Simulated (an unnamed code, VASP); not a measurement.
## CsO in VASP and in the unnamed code

INCAR

```
PREC = Accurate
ENCUT = 520
EDIFF = 1E-6
ISMEAR = 0
SIGMA = 0.05
LREAL = False
LASPH = True
NELM = 80
ALGO = Normal
ISIF = 2
LWAVE = False
LCHARG = False
NBANDS = 23
```

File KPOINTS:

```
regular mesh
0
Gamma
  8 8 8
```

The input POSCAR:

```
CsO
1.0
   -2.1069750000      3.1346250000      3.8524625000
    2.1069750000     -3.1346250000      3.8524625000
    2.1069750000      3.1346250000     -3.8524625000
Cs O
2 2
Direct
    0.2500000000      0.2500000000      0.0000000000
    0.7500000000      0.7500000000      0.0000000000
    0.6200000000      0.0000000000      0.6200000000
    0.3800000000      0.0000000000      0.3800000000
```

Input for the unnamed code:

```yaml
crystal:
  lattice:
    - [-2.106975, 3.134625, 3.8524625]
    - [2.106975, -3.134625, 3.8524625]
    - [2.106975, 3.134625, -3.8524625]
  atoms:
    - { symbol: Cs, position: [0.25, 0.25, 0.0] }
    - { symbol: Cs, position: [0.75, 0.75, 0.0] }
    - { symbol: O, position: [0.62, 0.0, 0.62] }
    - { symbol: O, position: [0.38, 0.0, 0.38] }
basis:
  ecutwfc: 420
kpoints:
  mp_grid: { grid: [8, 8, 8] }
hamiltonian:
  xc: lda
scf:
  occupations: { method: gaussian, width: 0.05 }
output:
  forces: true
  stress: true
  eigenvalues: true
```

Change from the starting cell: strain -0.025 along x and y, +0.025 along z, atoms carried along.

Alike in both runs: task single point; functional LDA; k mesh 8 × 8 × 8; occupations gaussian, width 0.05 eV; no spin polarisation.

```csv
,VASP,unnamed code
version,VASP 6.6.1,unnamed code
potentials or method,"VASP PAW LDA potentials, release 64 (Cs_sv, O)","scalar-relativistic, plane waves, PAW"
plane-wave cutoff (eV),520,420
valence electrons in the cell,30,30
```

|  | VASP | unnamed code | unnamed code less VASP |
| --- | --- | --- | --- |
| gap on the k mesh at the Fermi level (eV) | 1.60 | 1.61 | +0.005 |
| least direct gap on the mesh (eV) | 1.72 | 1.71 | -0.012 |
| pressure (GPa) | -2.6 | -3.0 | -0.40 |
| traceless stress, the component that is largest in VASP (GPa) | -1.15 | -0.97 | +0.178 |
| rms of the force components (eV/Å) | 0.224 | 0.327 | +0.1031 |

LDA's correlation is that of Perdew and Zunger in VASP and of Perdew and Wang (1992) in the unnamed code. Atom by atom the forces differ by 0.106 eV/Å (rms over components).

Spin-orbit coupling is off throughout.

Time and hardware:

- unnamed code: 10 s of wall time on 1 thread of an Arm Neoverse V2, started by `dft run input.yaml --threads 1 --pin off --max-ram 2560MiB --backend cpu --events-out ev --progress --plain --runs-dir out`.

Each run was timed once on a host shared with other jobs, which can slow it. A run may also have computed things that aren't shown. The unnamed code was a development build.
